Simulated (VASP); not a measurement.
# TaTiN (P4_2/mmc) in VASP: single point with PBE

Aim: the single point of TaTiN with PBE.

Program: VASP 6.6.1. These are calculated values, not measurements. Logs are shortened: lines on timing, memory, paths and dates and some standing lists are left out, and cuts for length are marked.

**1. The cell of the first run**

It takes space group P4_2/mmc (No. 131, tetragonal). The conventional cell has a = 3.897 Å, b = 3.897 Å, c = 5.723 Å, α = 90.00°, β = 90.00°, γ = 90.00°. Within 3.2 Å of Ti (site symmetry -4m2) lie 4 N at 2.42 Å and 2 Ti at 2.86 Å and 8 Ta at 3.10 Å. Within 2.6 Å of Ta (site symmetry mmm) lie 2 N at 1.95 Å. N (site symmetry mmm) has 2 Ta at 1.95 Å and 4 Ti at 2.42 Å within 2.6 Å.

The cell was generated, and may not be a known phase.

**2. Single point, PBE**

INCAR reads:

```
SYSTEM = TaTiN
PREC = Accurate
ENCUT = 700
EDIFF = 1E-6
ISMEAR = 0
SIGMA = 0.1
LREAL = .FALSE.
LASPH = .TRUE.
NELM = 120
ALGO = Normal
ISIF = 2
LWAVE = .FALSE.
LCHARG = .TRUE.
GGA = PE
LELF = .TRUE.
LVHAR = .TRUE.
NBANDS = 39
GGA_COMPAT = .FALSE.
```

KPOINTS reads:

```
regular mesh
0
G
  10 10 8
  0 0 0
```

POSCAR reads:

```
TaTiN
1.0
    3.8971825583      0.0000000000      0.0000000000
    0.0000000000      3.8971825583      0.0000000000
    0.0000000000      0.0000000000      5.7226231846
Ti Ta N
2 2 2
Direct
    0.0000000000      0.0000000000      0.7500000000
    0.0000000000      0.0000000000      0.2500000000
    0.5000000000      0.5000000000      0.0000000000
    0.5000000000      0.5000000000      0.5000000000
    0.5000000000      0.0000000000      0.5000000000
    0.0000000000      0.5000000000      0.0000000000
```

Potentials or basis: VASP PAW PBE potentials, release 64 (Ti_sv, Ta_sv_GW, N).

Run with:

```bash
$ cat potpaw_PBE.64/Ti_sv/POTCAR potpaw_PBE.64/Ta_sv_GW/POTCAR potpaw_PBE.64/N/POTCAR > POTCAR
$ mpirun -np 1 vasp_std > vasp.out
```

OUTCAR:

```text
SYSTEM = TaTiN
   PREC = Accurate
   ENCUT = 700
   EDIFF = 1E-6
   ISMEAR = 0
   LREAL = .FALSE.
   LASPH = .TRUE.
   NELM = 120
   ISIF = 2
   GGA = PE

 ion  position               nearest neighbor table
   1  0.000  0.000  0.750-   2 2.86   2 2.86   4 3.10   3 3.10   3 3.10   4 3.10   3 3.10   4 3.10
                             3 3.10   4 3.10
   2  0.000  0.000  0.250-   1 2.86   1 2.86   4 3.10   3 3.10   3 3.10   4 3.10   3 3.10   4 3.10
                             3 3.10   4 3.10
   3  0.500  0.500  0.000-   6 1.95   6 1.95   4 2.86   4 2.86   1 3.10   1 3.10   2 3.10   1 3.10
                             2 3.10   2 3.10   1 3.10   2 3.10
   4  0.500  0.500  0.500-   5 1.95   5 1.95   3 2.86   3 2.86   1 3.10   1 3.10   2 3.10   2 3.10
                             1 3.10   2 3.10   1 3.10   2 3.10
   5  0.500  0.000  0.500-   4 1.95   4 1.95
   6  0.000  0.500  0.000-   3 1.95   3 1.95

  LATTYP: Found a simple tetragonal cell.
 ALAT       =     3.8971825583
 C/A-ratio  =     1.4684000811

  Lattice vectors:

 A1 = (   3.8971825583,   0.0000000000,   0.0000000000)
 A2 = (   0.0000000000,   3.8971825583,   0.0000000000)
 A3 = (   0.0000000000,   0.0000000000,   5.7226231846)

Analysis of symmetry for initial positions (statically):
=====================================================================
 Subroutine PRICEL returns:
 Original cell was already a primitive cell.

 Routine SETGRP: Setting up the symmetry group for a
 simple tetragonal supercell.

 Subroutine GETGRP returns: Found 16 space group operations
 (whereof  8 operations were pure point group operations)
 out of a pool of 16 trial point group operations.

The static configuration has the point symmetry D_2h.
 The point group associated with its full space group is D_4h.

Analysis of symmetry for dynamics (positions and initial velocities):
=====================================================================
 Subroutine PRICEL returns:
 Original cell was already a primitive cell.

 Routine SETGRP: Setting up the symmetry group for a
 simple tetragonal supercell.

 Subroutine GETGRP returns: Found 16 space group operations
 (whereof  8 operations were pure point group operations)
 out of a pool of 16 trial point group operations.

The dynamic configuration has the point symmetry D_2h.
 The point group associated with its full space group is D_4h.

 Subroutine INISYM returns: Found 16 space group operations
 (whereof  8 operations are pure point group operations),
 and found     1 'primitive' translations

----------------------------------------------------------------------------------------

                                     Primitive cell

  volume of cell :      86.9154

  direct lattice vectors                    reciprocal lattice vectors
     3.897182558  0.000000000  0.000000000     0.256595626  0.000000000  0.000000000
     0.000000000  3.897182558  0.000000000     0.000000000  0.256595626  0.000000000
     0.000000000  0.000000000  5.722623185     0.000000000  0.000000000  0.174745037

  length of vectors
     3.897182558  3.897182558  5.722623185     0.256595626  0.256595626  0.174745037

  position of ions in fractional coordinates (direct lattice)
     0.000000000  0.000000000  0.750000000
     0.000000000  0.000000000  0.250000000
     0.500000000  0.500000000  0.000000000
     0.500000000  0.500000000  0.500000000
     0.500000000  0.000000000  0.500000000
     0.000000000  0.500000000  0.000000000

  ion indices of the primitive-cell ions
   primitive index   ion index
                 1           1
                 2           2
                 3           3
                 4           4
                 5           5
                 6           6

----------------------------------------------------------------------------------------

 KPOINTS: regular mesh

Automatic generation of k-mesh.
 Grid dimensions read from file:
 generate k-points for:   10   10    8

 Generating k-lattice:

  Cartesian coordinates                     Fractional coordinates (reciprocal lattice)
     0.025659563  0.000000000  0.000000000     0.100000000  0.000000000  0.000000000
     0.000000000  0.025659563  0.000000000     0.000000000  0.100000000  0.000000000
     0.000000000  0.000000000  0.021843130     0.000000000  0.000000000  0.125000000

  Length of vectors
     0.025659563  0.025659563  0.021843130

  Shift w.r.t. Gamma in fractional coordinates (k-lattice)
     0.000000000  0.000000000  0.000000000

 Subroutine IBZKPT returns following result:
 ===========================================

 Found    105 irreducible k-points:

 Following reciprocal coordinates:
            Coordinates               Weight
  0.000000  0.000000  0.000000      1.000000
  0.100000  0.000000  0.000000      4.000000
  0.200000  0.000000  0.000000      4.000000
  0.300000  0.000000  0.000000      4.000000
  0.400000  0.000000  0.000000      4.000000
  0.500000  0.000000  0.000000      2.000000
[... 16 lines left out ...]
  0.100000  0.000000  0.125000      8.000000
  0.200000  0.000000  0.125000      8.000000
 [... further k-points ...]
   k-points           NKPTS =    105   k-points in BZ     NKDIM =    105   number of bands    NBANDS=     39
   number of dos      NEDOS =    301   number of ions     NIONS =      6
   total plane-waves  NPLWV =  64800
   dimension x,y,z NGX =    36 NGY =   36 NGZ =   50
   dimension x,y,z NGXF=    72 NGYF=   72 NGZF=  100
   ions per type =               2   2   2
   NGX,Y,Z   is equivalent  to a cutoff of  15.36, 15.36, 14.53 a.u.
   NGXF,Y,Z  is equivalent  to a cutoff of  30.71, 30.71, 29.05 a.u.
 SYSTEM =  TaTiN
   PREC   = accura    normal or accurate (medium, high low for compatibility)
   ISTART =      0    job   : 0-new  1-cont  2-samecut
   ICHARG =      2    charge: 1-file 2-atom 10-const
   ISPIN  =      1    spin polarized calculation?
   LNONCOLLINEAR =      F non collinear calculations
   LSORBIT =      F    spin-orbit coupling
   LASPH  =      T    aspherical Exc in radial PAW
   ENCUT  =  700.0 eV  51.45 Ry    7.17 a.u.   8.41  8.41 12.35*2*pi/ulx,y,z
   NELM   =    120;   NELMIN=  2; NELMDL= -5     # of ELM steps
   EDIFF  = 0.1E-05   stopping-criterion for ELM
   LREAL  =      F    real-space projection
   EDIFFG = 0.1E-04   stopping-criterion for IOM
   NSW    =      0    number of steps for IOM
   IBRION =     -1    ionic relax: 0-MD 1-quasi-New 2-CG
   NFREE  =      0    steps in history (QN), initial steepest desc. (CG)
   ISIF   =      2    stress and relaxation
   ISYM   =      2    0-nonsym 1-usesym 2-fastsym
   POTIM  = 0.5000    time-step for ionic-motion
   TEBEG  =    0.0;   TEEND  =   0.0 temperature during run
   PSTRESS=    0.0 pullay stress
   NELECT =      60.0000    total number of electrons
   NUPDOWN=      -1.0000    fix difference up-down
   EMIN   =  10.00;   EMAX   =-10.00  energy-range for DOS
   EFERMI =   0.00;   METHOD = LEGACY
   ISMEAR =     0;   SIGMA  =   0.10  broadening in eV -4-tet -1-fermi 0-gaus
   EFERMI_NEDOS =   21; number of points for ismear=-14 and -15
   IALGO  =     38    algorithm
   IMIX   =      4    mixing-type and parameters
     AMIX     =   0.40;   BMIX     =  1.00
     AMIX_MAG =   1.60;   BMIX_MAG =  1.00
  volume/ion in A,a.u.               =      14.49        97.76
  Fermi-wavevector in a.u.,A,eV,Ry     =   1.446860  2.734168 28.482470  2.093402
  Thomas-Fermi vector in A             =   2.564880
   LORBIT       =      0    0 simple, 1 ext, 2 COOP (PROOUT), +10 PAW based schemes
   GGA     = PE    functional components
   LHFCALC =     F    Hartree Fock is set to
   AEXX    =    0.0000 exact exchange contribution
   IVDW    =     0    specifies the selected vdW correction
   LEPSILON=     F    determine dielectric tensor
   LRPA    =     F    only Hartree local field effects (RPA)
 non-spin polarized calculation
 Gauss-broadening in eV      SIGMA  =   0.10
  energy-cutoff  :      700.00
  volume of cell :       86.92
 maximum number of plane-waves:      3680
 NGX is ok and might be reduce to    36
   NGX = 17   NGY = 17   NGZ = 25

 number of electron      60.0000007 magnetization

 Free energy of the ion-electron system (eV)
  ---------------------------------------------------
  ext. energy  EPLUGINS =         0.00000000
  ---------------------------------------------------
  free energy    TOTEN  =       -63.34392187 eV

  energy without entropy =      -63.32736354  energy(sigma->0) =      -63.33564270

 E-fermi :   9.1859     XC(G=0): -12.0823

 val. band max:        9.1822663726   @ k =   0.1000   0.1000   0.1250
 cond. band min:       9.1870889756   @ k =   0.4000   0.3000   0.1250
 fundamental gap:      0.0048226030
 Fermi energy:         9.1859275053

 k-point     1 :       0.0000    0.0000    0.0000
  band No.  band energies     occupation
      1     -58.6921      2.00000
      2     -58.6421      2.00000
      3     -48.1221      2.00000
      4     -48.0730      2.00000
      5     -25.5463      2.00000
      6     -25.4113      2.00000
[... 31 lines left out ...]
     38      11.2449      0.00000
     39      11.5468      0.00000

 k-point     2 :       0.1000    0.0000    0.0000
  band No.  band energies     occupation
      1     -58.6920      2.00000
      2     -58.6421      2.00000
      3     -48.1220      2.00000
      4     -48.0729      2.00000
      5     -25.5479      2.00000
      6     -25.4196      2.00000
[... 31 lines left out ...]
     38      11.4070      0.00000
     39      11.6530      0.00000

 k-point     3 :       0.2000    0.0000    0.0000
  band No.  band energies     occupation
      1     -58.6918      2.00000
      2     -58.6419      2.00000
      3     -48.1218      2.00000
      4     -48.0727      2.00000
      5     -25.5521      2.00000
      6     -25.4418      2.00000
[... 832 lines left out ...]
 k-point    23 :       0.1000    0.0000    0.1250
  band No.  band energies     occupation
      1     -58.6901      2.00000
      2     -58.6440      2.00000
      3     -48.1201      2.00000
      4     -48.0748      2.00000
      5     -25.5197      2.00000
      6     -25.4178      2.00000
[... 31 lines left out ...]
     38      11.2677      0.00000
     39      11.4436      0.00000

 k-point    24 :       0.2000    0.0000    0.1250
  band No.  band energies     occupation
      1     -58.6899      2.00000
      2     -58.6438      2.00000
      3     -48.1200      2.00000
      4     -48.0745      2.00000
      5     -25.5238      2.00000
      6     -25.4403      2.00000
[... 31 lines left out ...]
     38      11.6930      0.00000
     39      11.7209      0.00000

 [... further k-points ...]

------------------------ aborting loop because EDIFF is reached ----------------------------------------

  FORCE on cell =-STRESS in cart. coord.  units (eV):
  Direction    XX          YY          ZZ          XY          YZ          ZX
  --------------------------------------------------------------------------------------
  -------------------------------------------------------------------------------------
  Total        0.0756076      0.0756076     -0.0715690      0.0000000      0.0000000      0.0000000
  in kB        1.3937315      1.3937315     -1.3192851      0.0000000      0.0000000      0.0000000
  external PRESSURE =       0.4893926 kB  Pullay stress =       0.0000000 kB

 VOLUME and BASIS-vectors are now :
 -----------------------------------------------------------------------------
  energy-cutoff  :      700.00
  volume of cell :       86.92
      direct lattice vectors                 reciprocal lattice vectors
     3.897182558  0.000000000  0.000000000     0.256595626  0.000000000  0.000000000
     0.000000000  3.897182558  0.000000000     0.000000000  0.256595626  0.000000000
     0.000000000  0.000000000  5.722623185     0.000000000  0.000000000  0.174745037

 POSITION                                       TOTAL-FORCE (eV/Angst)
 -----------------------------------------------------------------------------------
      0.00000      0.00000      4.29197        -0.000000     -0.000000     -0.000000
      0.00000      0.00000      1.43066         0.000000     -0.000000      0.000000
      1.94859      1.94859      0.00000        -0.000000      0.000000     -0.000000
      1.94859      1.94859      2.86131        -0.000000      0.000000     -0.000000
      1.94859      0.00000      2.86131        -0.000000      0.000000     -0.000000
      0.00000      1.94859      0.00000        -0.000000      0.000000     -0.000000
 -----------------------------------------------------------------------------------
    total drift:                                0.000000      0.000000      0.000000

  FREE ENERGIE OF THE ION-ELECTRON SYSTEM (eV)
  ---------------------------------------------------
  free  energy   TOTEN  =       -63.3439218690 eV

  energy  without entropy=      -63.3273635399  energy(sigma->0) =      -63.33564270
```

It took 7.9 min on 1 thread of AMD EPYC 9R45 (Zen 5), shared host; peak memory 0.59 GiB.

What came out:

| Property | Result |
| --- | --- |
| Free energy | -63.3439 eV |
| Pressure | 0.0 GPa |
| Band gap on the k mesh | zero (bands 30 and 31 overlap by 0.48 eV) |

Caveat: spin-orbit coupling is left out, which moves the levels of the heavy elements.
